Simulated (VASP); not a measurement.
Crystal: TeO.

```
Te O
1.0
     2.94548   -2.15240    0.00000
     2.94548    2.15240    0.00000
    -1.06913    0.00000    6.36157
Te O
2 2
Cartesian
  1.4727 1.0762 0.0000
  0.9382 -1.0762 3.1808
  2.6782 -0.3513 1.5904
  2.1436 0.3513 4.7712
```

| Property | Result |
| --- | --- |
| Program | VASP 6.6.1 |
| Task | relaxation of cell and atoms |
| Functional | PBE |
| Potentials or basis | VASP PAW PBE potentials, release 64 (Te, O) |
| Cutoff | 600 eV |
| k mesh | 6 × 6 × 4 |
| Occupations | gaussian, width 0.1 eV |
| Spin | no spin polarisation |

At the start: pressure -10.1 GPa; volume 20.17 Å³/atom.

Question: Where does the relaxation end?

Answer: Over 14 steps the energy falls by 235.2 meV/atom and the volume is 17.79 Å³/atom (-11.8 %); space group C2/c (No. 15, to 0.1 Å) before, Cccm (No. 66, to 0.1 Å).

Step by step:
```tsv
step	energy change (eV)	largest force (eV/Å)	pressure (GPa)	volume (Å³)
1	0.0000	0.9908	-10.08	80.66
2	-0.4221	0.6749	7.83	66.68
3	-0.4848	0.7627	1.74	69.89
4	-0.6107	0.6528	1.59	70.19
5	-0.8482	0.3335	1.40	70.72
6	-0.8569	0.1683	1.50	70.75
7	-0.8625	0.2243	1.45	70.76
8	-0.8872	0.2169	-2.78	73.67
9	-0.8904	0.2245	-1.79	72.92
10	-0.9222	0.1841	-1.20	72.33
11	-0.9359	0.1330	-0.51	71.61
12	-0.9392	0.0720	0.47	70.87
13	-0.9392	0.0739	0.46	70.89
14	-0.9407	0.0204	-0.05	71.17
```

Final structure:
```cif
data_structure
_symmetry_space_group_name_H-M 'P 1'
_symmetry_Int_Tables_number 1
_cell_length_a 3.6913
_cell_length_b 3.6913
_cell_length_c 5.5396
_cell_angle_alpha 90.486
_cell_angle_beta 90.486
_cell_angle_gamma 70.555
_cell_volume 71.17
loop_
_atom_site_label
_atom_site_type_symbol
_atom_site_fract_x
_atom_site_fract_y
_atom_site_fract_z
_atom_site_occupancy
Te1 Te 0.00000 0.50000 0.00000 1
Te2 Te 0.50000 0.00000 0.50000 1
O1 O 0.50304 0.49696 0.25000 1
O2 O 0.49696 0.50304 0.75000 1
```

Run time: the PBE cell relaxation behind this (4 atoms in its input) took 23 min on one MPI rank of Intel Xeon 8259CL. Launch command: `mpirun -np 1 vasp_std > vasp.out`. The host was shared with other jobs.
